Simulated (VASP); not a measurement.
# Rh (P6_3/mmc) in VASP: notebook

The runs below take Rh through single point, with PBEsol.

All numbers are computed with VASP 6.6.1; they aren't measurements. Logs are shortened: lines on timing, memory, paths and dates and some standing lists are left out, and cuts for length are marked.

### Step 1. The cell of the first run

The structure is hexagonal, space group P6_3/mmc (No. 194). Conventional cell: a = 2.756 Å, b = 2.756 Å, c = 9.193 Å, α = 90.00°, β = 90.00°, γ = 120.00°. Within 3.6 Å of Rh (site symmetry -3m) lie 12 Rh at 2.76 to 2.80 Å. Within 3.6 Å of Rh (site symmetry -6m2) lie 12 Rh at 2.76 to 2.80 Å.

This isn't the form of Rh at room conditions, which is fcc.

### Step 2. Single point, PBEsol

INCAR reads:

```
PREC     = Accurate       # precision mode
ENCUT    = 520            # plane-wave cutoff, eV
EDIFF    = 1E-7           # SCF threshold, eV
ISMEAR   = 0              # smearing method
SIGMA    = 0.15           # smearing width, eV
LREAL    = False          # projectors in reciprocal space
LASPH    = True           # aspherical terms in the spheres
NELM     = 60             # most SCF steps
ALGO     = Fast           # electronic algorithm
ISIF     = 2              # what is computed and relaxed
LWAVE    = False          # write WAVECAR
LCHARG   = False          # write CHGCAR
GGA      = PS             # functional
NBANDS   = 38             # bands
```

KPOINTS reads:

```
regular mesh
0
Gamma
  18 18 6
```

POSCAR reads:

```
Rh
1.0
    2.7558000000      0.0000000000      0.0000000000
   -1.3779000000      2.3865928077      0.0000000000
    0.0000000000      0.0000000000      9.1930000000
Rh
4
Direct
    0.0000000000      0.0000000000      0.0000000000
    0.3333333333      0.6666666667      0.2500000000
    0.0000000000      0.0000000000      0.5000000000
    0.6666666667      0.3333333333      0.7500000000
```

Potentials or basis: VASP PAW PBE potentials, release 64 (Rh_pv).

Command:

```sh
> cat potpaw_PBE.64/Rh_pv/POTCAR > POTCAR
> mpirun -np 1 vasp_std > vasp.out
```

OUTCAR:

```text
PREC = Accurate
   ENCUT = 520
   EDIFF = 1E-7
   ISMEAR = 0
   LREAL = False
   LASPH = True
   NELM = 60
   ISIF = 2
   GGA = PS

 ion  position               nearest neighbor table
   1  0.000  0.000  0.000-   2 2.80   4 2.80   2 2.80   4 2.80   4 2.80   2 2.80
   2  0.333  0.667  0.250-   1 2.80   3 2.80   1 2.80   3 2.80   1 2.80   3 2.80
   3  0.000  0.000  0.500-   2 2.80   4 2.80   2 2.80   4 2.80   4 2.80   2 2.80
   4  0.667  0.333  0.750-   1 2.80   3 2.80   1 2.80   3 2.80   1 2.80   3 2.80

  LATTYP: Found a hexagonal cell.
 ALAT       =     2.7558000000
 C/A-ratio  =     3.3358734306

  Lattice vectors:

 A1 = (   2.7558000000,   0.0000000000,   0.0000000000)
 A2 = (  -1.3779000000,   2.3865928077,   0.0000000000)
 A3 = (   0.0000000000,   0.0000000000,   9.1930000000)

Analysis of symmetry for initial positions (statically):
=====================================================================
 Subroutine PRICEL returns:
 Original cell was already a primitive cell.

 Routine SETGRP: Setting up the symmetry group for a
 hexagonal supercell.

 Subroutine GETGRP returns: Found 24 space group operations
 (whereof 12 operations were pure point group operations)
 out of a pool of 24 trial point group operations.

The static configuration has the point symmetry D_3d.
 The point group associated with its full space group is D_6h.

Analysis of symmetry for dynamics (positions and initial velocities):
=====================================================================
 Subroutine PRICEL returns:
 Original cell was already a primitive cell.

 Routine SETGRP: Setting up the symmetry group for a
 hexagonal supercell.

 Subroutine GETGRP returns: Found 24 space group operations
 (whereof 12 operations were pure point group operations)
 out of a pool of 24 trial point group operations.

The dynamic configuration has the point symmetry D_3d.
 The point group associated with its full space group is D_6h.

 Subroutine INISYM returns: Found 24 space group operations
 (whereof 12 operations are pure point group operations),
 and found     1 'primitive' translations

----------------------------------------------------------------------------------------

                                     Primitive cell

  volume of cell :      60.4621

  direct lattice vectors                    reciprocal lattice vectors
     2.755800000  0.000000000  0.000000000     0.362871036  0.209503690  0.000000000
    -1.377900000  2.386592808  0.000000000     0.000000000  0.419007380  0.000000000
     0.000000000  0.000000000  9.193000000     0.000000000  0.000000000  0.108778418

  length of vectors
     2.755800000  2.755800000  9.193000000     0.419007380  0.419007380  0.108778418

  position of ions in fractional coordinates (direct lattice)
     0.000000000  0.000000000  0.000000000
     0.333333333  0.666666667  0.250000000
     0.000000000  0.000000000  0.500000000
     0.666666667  0.333333333  0.750000000

  ion indices of the primitive-cell ions
   primitive index   ion index
                 1           1
                 2           2
                 3           3
                 4           4

----------------------------------------------------------------------------------------

 KPOINTS: regular mesh

Automatic generation of k-mesh.
 Grid dimensions read from file:
 generate k-points for:   18   18    6

 Generating k-lattice:

  Cartesian coordinates                     Fractional coordinates (reciprocal lattice)
     0.020159502  0.011639094  0.000000000     0.055555556  0.000000000  0.000000000
     0.000000000  0.023278188  0.000000000     0.000000000  0.055555556  0.000000000
     0.000000000  0.000000000  0.018129736     0.000000000  0.000000000  0.166666667

  Length of vectors
     0.023278188  0.023278188  0.018129736

  Shift w.r.t. Gamma in fractional coordinates (k-lattice)
     0.000000000  0.000000000  0.000000000

 Subroutine IBZKPT returns following result:
 ===========================================

 Found    148 irreducible k-points:

 Following reciprocal coordinates:
            Coordinates               Weight
  0.000000  0.000000  0.000000      1.000000
  0.055556  0.000000  0.000000      6.000000
  0.111111  0.000000  0.000000      6.000000
  0.166667  0.000000  0.000000      6.000000
  0.222222  0.000000  0.000000      6.000000
  0.277778  0.000000  0.000000      6.000000
[... 16 lines left out ...]
  0.333333  0.111111  0.000000     12.000000
  0.388889  0.111111  0.000000     12.000000
 [... further k-points ...]
   k-points           NKPTS =    148   k-points in BZ     NKDIM =    148   number of bands    NBANDS=     38
   number of dos      NEDOS =    301   number of ions     NIONS =      4
   total plane-waves  NPLWV =  28000
   dimension x,y,z NGX =    20 NGY =   20 NGZ =   70
   dimension x,y,z NGXF=    40 NGYF=   40 NGZF=  140
   ions per type =               4
   NGX,Y,Z   is equivalent  to a cutoff of  12.07, 12.07, 12.66 a.u.
[... 34 lines left out ...]
  Thomas-Fermi vector in A             =   2.724808
   LORBIT       =      0    0 simple, 1 ext, 2 COOP (PROOUT), +10 PAW based schemes
   GGA     = PS    functional components
   LHFCALC =     F    Hartree Fock is set to
   AEXX    =    0.0000 exact exchange contribution
   IVDW    =     0    specifies the selected vdW correction
   LEPSILON=     F    determine dielectric tensor
   LRPA    =     F    only Hartree local field effects (RPA)
 non-spin polarized calculation
 RMM-DIIS sequential band-by-band and
 Gauss-broadening in eV      SIGMA  =   0.15
  energy-cutoff  :      520.00
  volume of cell :       60.46
 maximum number of plane-waves:      1648
   NGX = 11   NGY = 11   NGZ = 35

 number of electron      59.9999992 magnetization

 Free energy of the ion-electron system (eV)
  ---------------------------------------------------
  ext. energy  EPLUGINS =         0.00000000
  ---------------------------------------------------
  free energy    TOTEN  =       -31.94639456 eV

  energy without entropy =      -31.87124768  energy(sigma->0) =      -31.90882112

 E-fermi :  10.1144     XC(G=0): -13.6149

 val. band max:       10.1116023737   @ k =   0.3333   0.0556   0.1667
 cond. band min:      10.1148393622   @ k =   0.2222   0.0556   0.3333
 fundamental gap:      0.0032369885
 Fermi energy:        10.1144002129

 k-point     1 :       0.0000    0.0000    0.0000
  band No.  band energies     occupation
      1     -36.5685      2.00000
      2     -36.3255      2.00000
      3     -36.3200      2.00000
      4     -36.1379      2.00000
      5     -36.1379      2.00000
      6     -36.1118      2.00000
[... 30 lines left out ...]
     37      17.4463      0.00000
     38      23.7997      0.00000

 k-point     2 :       0.0556    0.0000    0.0000
  band No.  band energies     occupation
      1     -36.5635      2.00000
      2     -36.3263      2.00000
      3     -36.3211      2.00000
      4     -36.1510      2.00000
      5     -36.1420      2.00000
      6     -36.1222      2.00000
[... 30 lines left out ...]
     37      17.4361      0.00000
     38      23.8999      0.00000

 k-point     3 :       0.1111    0.0000    0.0000
  band No.  band energies     occupation
      1     -36.5486      2.00000
      2     -36.3303      2.00000
      3     -36.3264      2.00000
      4     -36.1879      2.00000
      5     -36.1534      2.00000
      6     -36.1513      2.00000
[... 30 lines left out ...]
     37      17.4111      0.00000
     38      24.1173      0.00000

 k-point     4 :       0.1667    0.0000    0.0000
  band No.  band energies     occupation
      1     -36.5250      2.00000
      2     -36.3434      2.00000
      3     -36.3431      2.00000
      4     -36.2430      2.00000
      5     -36.1959      2.00000
      6     -36.1740      2.00000
[... 30 lines left out ...]
     37      17.3884      0.00000
     38      24.4095      0.00000
[... 703 lines left out ...]
      4     -36.4156      2.00000
      5     -36.4026      2.00000
      6     -36.2616      2.00000
[... 30 lines left out ...]
     37      17.8395      0.00000
     38      20.1994      0.00000

 k-point    23 :       0.3333    0.1111    0.0000
  band No.  band energies     occupation
      1     -36.5484      2.00000
      2     -36.5288      2.00000
      3     -36.4853      2.00000
      4     -36.4611      2.00000
      5     -36.3650      2.00000
      6     -36.2776      2.00000
[... 30 lines left out ...]
     37      18.7319      0.00000
     38      19.0510      0.00000

 k-point    24 :       0.3889    0.1111    0.0000
  band No.  band energies     occupation
      1     -36.5799      2.00000
      2     -36.5571      2.00000
      3     -36.5166      2.00000
      4     -36.4900      2.00000
      5     -36.3287      2.00000
      6     -36.2892      2.00000
[... 30 lines left out ...]
     37      18.7332      0.00000
     38      18.7924      0.00000

 [... further k-points ...]

------------------------ aborting loop because EDIFF is reached ----------------------------------------

  FORCE on cell =-STRESS in cart. coord.  units (eV):
  Direction    XX          YY          ZZ          XY          YZ          ZX
  --------------------------------------------------------------------------------------
  -------------------------------------------------------------------------------------
  Total       -8.5142986     -8.5142986    -10.5427878      0.0000000      0.0000000     -0.0000000
  in kB     -225.6192624   -225.6192624   -279.3719273      0.0000000      0.0000000     -0.0000000
  external PRESSURE =    -243.5368174 kB  Pullay stress =       0.0000000 kB

 VOLUME and BASIS-vectors are now :
 -----------------------------------------------------------------------------
  energy-cutoff  :      520.00
  volume of cell :       60.46
      direct lattice vectors                 reciprocal lattice vectors
     2.755800000  0.000000000  0.000000000     0.362871036  0.209503690  0.000000000
    -1.377900000  2.386592808  0.000000000     0.000000000  0.419007380  0.000000000
     0.000000000  0.000000000  9.193000000     0.000000000  0.000000000  0.108778418

 POSITION                                       TOTAL-FORCE (eV/Angst)
 -----------------------------------------------------------------------------------
      0.00000      0.00000      0.00000         0.000000      0.000000     -0.000000
     -0.00000      1.59106      2.29825        -0.000000      0.000000      0.000000
      0.00000      0.00000      4.59650         0.000000      0.000000     -0.000000
      1.37790      0.79553      6.89475         0.000000     -0.000000      0.000000
 -----------------------------------------------------------------------------------
    total drift:                                0.000000     -0.000000      0.000000

  FREE ENERGIE OF THE ION-ELECTRON SYSTEM (eV)
  ---------------------------------------------------
  free  energy   TOTEN  =       -31.9463945613 eV

  energy  without entropy=      -31.8712476761  energy(sigma->0) =      -31.90882112
```

Run time: 2.4 min. Hardware: 1 thread of Intel Xeon 6975P-C (Granite Rapids), shared host; peak memory 0.34 GiB.

Results:

- Free energy: -31.9464 eV
- Pressure: -24.4 GPa
- Band gap on the k mesh: zero (bands 30 and 31 overlap by 1.73 eV)

Caveat: the stress differs along the axes, from -28 to -23 GPa; the PAW data sets were made with another functional, which shifts forces and pressure a little.

### Step 3. Single point, PBEsol

This run uses another cell than the first one, of 15.20 Å³/atom.

INCAR reads:

```
ALGO = Fast ; EDIFF = 1E-6
ENCUT = 520 ; GGA = PS
ISIF = 2 ; ISMEAR = 0
LASPH = T ; LCHARG = F
LREAL = F ; LWAVE = F
NBANDS = 38 ; NELM = 100
PREC = Accurate ; SIGMA = 0.15
```

KPOINTS reads:

```
k-points
0
Gamma
  18 18 6
```

POSCAR reads:

```
Rh
1.0
    2.7291000000      0.0000000000      0.0000000000
   -1.3645500000      2.3634699295      0.0000000000
    0.0000000000      0.0000000000      9.4257000000
Rh
4
Direct
    0.0000000000      0.0000000000      0.0000000000
    0.3333333333      0.6666666667      0.2500000000
    0.0000000000      0.0000000000      0.5000000000
    0.6666666667      0.3333333333      0.7500000000
```

Potentials or basis: VASP PAW PBE potentials, release 64 (Rh_pv).

Command:

```sh
> cat potpaw_PBE.64/Rh_pv/POTCAR > POTCAR
> mpirun -np 1 vasp_std > vasp.out
```

It took 2 min on 1 thread of Intel Xeon 6975P-C (Granite Rapids), shared host; peak memory 0.34 GiB.

It converged, with:

```
Free energy            : -31.8143 eV
Pressure               : -24.4 GPa
Band gap on the k mesh : zero (bands 30 and 31 overlap by 1.75 eV)
```

Stress tensor (GPa, compression positive):
```
-20.08   0.00   0.00
  0.00 -20.08   0.00
  0.00   0.00 -33.16
```

Levels at points of the mesh, in eV from the Fermi level:
```csv
k point,band 26,band 27,band 28,band 29,band 30,band 31,band 32,band 33,band 34,band 35
"(0.00, 0.00, 0.00)",-2.29,-2.29,-1.01,-1.01,-0.52,-0.52,-0.26,-0.26,0.29,0.33
"(0.50, 0.00, 0.00)",0.41,0.41,0.69,0.70,0.77,0.80,0.86,1.39,2.25,3.99
"(0.00, 0.00, 0.50)",-2.40,-1.29,-1.29,-0.81,-0.81,-0.81,-0.81,0.10,0.10,0.10
"(0.50, 0.00, 0.50)",-0.82,-0.10,-0.10,0.72,0.72,0.84,0.84,2.68,2.68,3.96
```

Caveat: the stress differs along the axes, from -33 to -20 GPa; the PAW data sets were made with another functional, which shifts forces and pressure a little.

### Step 4. Single point, PBEsol

This run uses another cell than the first one, of 15.50 Å³/atom.

INCAR reads:

```
SYSTEM = Rh
ALGO     = Fast           ! electronic algorithm
EDIFF    = 1E-7           ! SCF threshold, eV
ENCUT    = 520            ! plane-wave cutoff, eV
GGA      = PS             ! functional
ISIF     = 2              ! what is computed and relaxed
ISMEAR   = 0              ! smearing method
LASPH    = .True.         ! aspherical terms in the spheres
LCHARG   = .True.         ! write CHGCAR
LELF     = .True.         ! ELF
LREAL    = .False.        ! projectors in reciprocal space
LVHAR    = .True.       
LWAVE    = .False.        ! write WAVECAR
NBANDS   = 38             ! bands
NELM     = 60             ! most SCF steps
PREC     = Accurate       ! precision mode
SIGMA    = 0.15           ! smearing width, eV
```

KPOINTS reads:

```
k-points
0
Gamma
  18 18 6
  0 0 0
```

Edit POSCAR of step 3 so:

```diff
@@ -2,4 +2,4 @@
 1.0
-    2.7291000000      0.0000000000      0.0000000000
-   -1.3645500000      2.3634699295      0.0000000000
+    2.7558000000      0.0000000000      0.0000000000
+   -1.3779000000      2.3865928077      0.0000000000
     0.0000000000      0.0000000000      9.4257000000
```

Command:

```sh
> cat potpaw_PBE.64/Rh_pv/POTCAR > POTCAR
> mpirun -np 1 vasp_std > vasp.out
```

It took 2.8 min on 1 thread of Intel Xeon 6975P-C (Granite Rapids), shared host; peak memory 0.34 GiB.

The run converged. Its results:

- Free energy: -31.6494 eV
- Pressure: -27.5 GPa
- Band gap on the k mesh: zero (bands 30 and 31 overlap by 1.66 eV)

Stress tensor (GPa, compression positive):
```
-24.21   0.00   0.00
  0.00 -24.21   0.00
  0.00   0.00 -34.17
```

Levels at points of the mesh, in eV from the Fermi level:
```
           k point  band 27  band 28  band 29  band 30  band 31  band 32  band 33  band 34
(0.00, 0.00, 0.00)    -2.22    -1.02    -1.02    -0.54    -0.54    -0.27    -0.27     0.32
(0.50, 0.00, 0.00)     0.42     0.63     0.68     0.70     0.74     0.80     1.37     2.24
(0.00, 0.00, 0.50)    -1.19    -1.19    -0.82    -0.82    -0.82    -0.82     0.08     0.08
(0.50, 0.00, 0.50)    -0.10    -0.10     0.65     0.65     0.78     0.78     2.63     2.63
```

Caveat: the stress differs along the axes, from -34 to -24 GPa; the PAW data sets were made with another functional, which shifts forces and pressure a little.

### Step 5. Single point, PBEsol

This run uses another cell than the first one, of 13.53 Å³/atom.

INCAR reads:

```
SYSTEM = Rh
PREC = Accurate
ENCUT = 520
EDIFF = 1E-6
ISMEAR = 0
SIGMA = 0.15
LREAL = .FALSE.
LASPH = .TRUE.
NELM = 80
ALGO = Normal
ISIF = 2
LWAVE = .FALSE.
LCHARG = .FALSE.
GGA = PS
NBANDS = 38
```

KPOINTS reads:

```
Automatic mesh
0
G
  18 18 6
  0 0 0
```

POSCAR reads:

```
Rh
1.0
    2.6755648908      0.0000000000      0.0000000000
   -1.3377824454      2.3171071649      0.0000000000
    0.0000000000      0.0000000000      8.7275109659
Rh
4
Direct
    0.0000000000      0.0000000000      0.0000000000
    0.3333333333      0.6666666667      0.2500000000
    0.0000000000      0.0000000000      0.5000000000
    0.6666666667      0.3333333333      0.7500000000
```

Command:

```sh
> cat potpaw_PBE.64/Rh_pv/POTCAR > POTCAR
> mpirun -np 1 vasp_std > vasp.out
```

It took 2.1 min on 1 thread of Intel Xeon 6975P-C (Granite Rapids), shared host; peak memory 0.32 GiB.

It converged, with:

```yaml
Free_energy: -32.5026 eV
Pressure: 0.0 GPa
Band_gap_on_the_k_mesh: zero (bands 30 and 31 overlap by 2.06 eV)
```

Stress tensor (GPa, compression positive):
```
 0.02  0.00  0.00
 0.00  0.02  0.00
 0.00  0.00 -0.07
```

Levels at points of the mesh, in eV from the Fermi level:
```
           k point  band 27  band 28  band 29  band 30  band 31  band 32  band 33  band 34
(0.00, 0.00, 0.00)    -2.72    -1.49    -1.49    -0.89    -0.89    -0.36    -0.36     0.44
(0.50, 0.00, 0.00)     0.57     0.62     0.68     0.85     0.86     0.89     1.15     2.20
(0.00, 0.00, 0.50)    -1.23    -1.23    -1.17    -1.17    -1.17    -1.17     0.08     0.08
(0.50, 0.00, 0.50)    -0.12    -0.12     0.60     0.60     0.83     0.83     2.87     2.87
```

Caveat: the PAW data sets were made with another functional, which shifts forces and pressure a little.

### Step 6. Overview

```tsv
cell	gap on the mesh (eV)	pressure (GPa)
a = 2.756, b = 2.756, c = 9.193 Å, angles 90.0, 90.0, 120.0°, 4 atoms	none	-24.4
a = 2.729, b = 2.729, c = 9.426 Å, angles 90.0, 90.0, 120.0°, 4 atoms	none	-24.4
a = 2.756, b = 2.756, c = 9.426 Å, angles 90.0, 90.0, 120.0°, 4 atoms	none	-27.5
a = 2.676, b = 2.676, c = 8.728 Å, angles 90.0, 90.0, 120.0°, 4 atoms	none	0.0
```

Alike in all rows: task single point; level PBEsol; potentials or basis VASP PAW PBE potentials, release 64 (Rh_pv); no spin polarisation; k mesh 18 × 18 × 6; cutoff (eV) 520; smearing gaussian 0.15 eV.

Caveats: the PAW data sets were made with another functional, which shifts forces and pressure a little; the stress differs along the axes, from -28 to -23 GPa (at least some runs); the stress differs along the axes, from -33 to -20 GPa (at least some runs); the stress differs along the axes, from -34 to -24 GPa (at least some runs).

Absolute energies hang on the potentials; compare differences alone.
